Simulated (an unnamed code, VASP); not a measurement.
## Ta4Ti: VASP beside the unnamed code

Contents of INCAR:

```
ALGO = Fast
EDIFF = 1E-6
EDIFFG = -0.04
ENCUT = 600
GGA = PE
IBRION = 2
ISIF = 3
ISMEAR = 0
LASPH = True
LCHARG = False
LREAL = False
LWAVE = False
NELM = 60
NSW = 90
PREC = Accurate
SIGMA = 0.1
```

The input KPOINTS:

```
k-points
0
Gamma
  4 4 4
```

File POSCAR:

```
Ta4Ti
1.0
   -2.7364450700      2.7364450700      2.7364450700
    2.7364450700     -2.7364450700      2.7364450700
    2.7364450700      2.7364450700     -2.7364450700
Ti Ta
1 4
Direct
    0.0000000000      0.0000000000      0.0000000000
    0.0000000000      0.0000000000      0.5000000000
    0.5000000000      0.0000000000      0.0000000000
    0.0000000000      0.5000000000      0.0000000000
    0.5000000000      0.5000000000      0.5000000000
```

Input for the unnamed code:

```yaml
crystal:
  lattice:
    - [-2.73644507, 2.73644507, 2.73644507]
    - [2.73644507, -2.73644507, 2.73644507]
    - [2.73644507, 2.73644507, -2.73644507]
  atoms:
    - { symbol: Ti, position: [0.0, 0.0, 0.0] }
    - { symbol: Ta, position: [0.0, 0.0, 0.5] }
    - { symbol: Ta, position: [0.5, 0.0, 0.0] }
    - { symbol: Ta, position: [0.0, 0.5, 0.0] }
    - { symbol: Ta, position: [0.5, 0.5, 0.5] }
basis:
  ecutwfc: 420
kpoints:
  mp_grid: { grid: [4, 4, 4] }
hamiltonian:
  xc: pbe
scf:
  occupations: { method: gaussian, width: 0.1 }
  lower_state_search: "off"
output:
  forces: true
  stress: true
  eigenvalues: true
relax:
  adjacent_minimum: "off"
  f_tol: 0.04
  max_steps: 70
  cell: { stress_tol: 0.4 }
```

Change from the starting cell: species swapped into the Hg4Pt type (Im-3m, No. 229).

Alike in both runs: task relaxation of cell and atoms; functional PBE; k mesh 4 × 4 × 4; occupations gaussian, width 0.1 eV; no spin polarisation.

```csv
,VASP,unnamed code
version,VASP 6.6.1,unnamed code
potentials or method,"VASP PAW PBE potentials, release 64 (Ti_sv, Ta_pv), cutoff 600 eV","scalar-relativistic, plane waves, PAW"
valence electrons in the cell,56,64
```

VASP gave:

| Item | Value |
| --- | --- |
| gap on the k mesh at the Fermi level, each at its own relaxed structure (eV) | none |
| relaxed volume (Å³/atom) | 21.18 |
| relaxed cell length with the largest relative difference (Å) | 5.162 |

Q: What did the unnamed code give for the same quantities?

A: gap on the k mesh at the Fermi level, each at its own relaxed structure (eV): none; relaxed volume (Å³/atom): 21.17; relaxed cell length with the largest relative difference (Å): 5.162.

A gap of «none» marks a metal or a gap that the smearing closes. VASP's potentials hold 56 valence electrons a cell and the unnamed code's 64, so a difference there can come from the potentials and not from the codes.

The k mesh is coarse, so the values compare programs but aren't converged. Neither program's run includes spin-orbit coupling. Noted on VASP's run: the volume moved by over 15 %.

Run times:

|  | VASP | unnamed code |
| --- | --- | --- |
| wall time | not given | 24 s |
| run on | 1 core | 1 thread |
| processor | Intel Xeon 6975P-C (Granite Rapids) | AMD EPYC (Zen 3) |
| launch command | `mpirun -np 1 vasp_std > vasp.out` | `dft run input.yaml --threads 1 --pin off --max-ram 2560MiB --backend cpu --events-out ev --progress --plain --runs-dir out` |

Each time is that of a single run on a host shared with other jobs, which can slow it. The unnamed code's time covers its whole relaxation, of 6 steps. The unnamed code was a development build. These times show the scale of the cost.
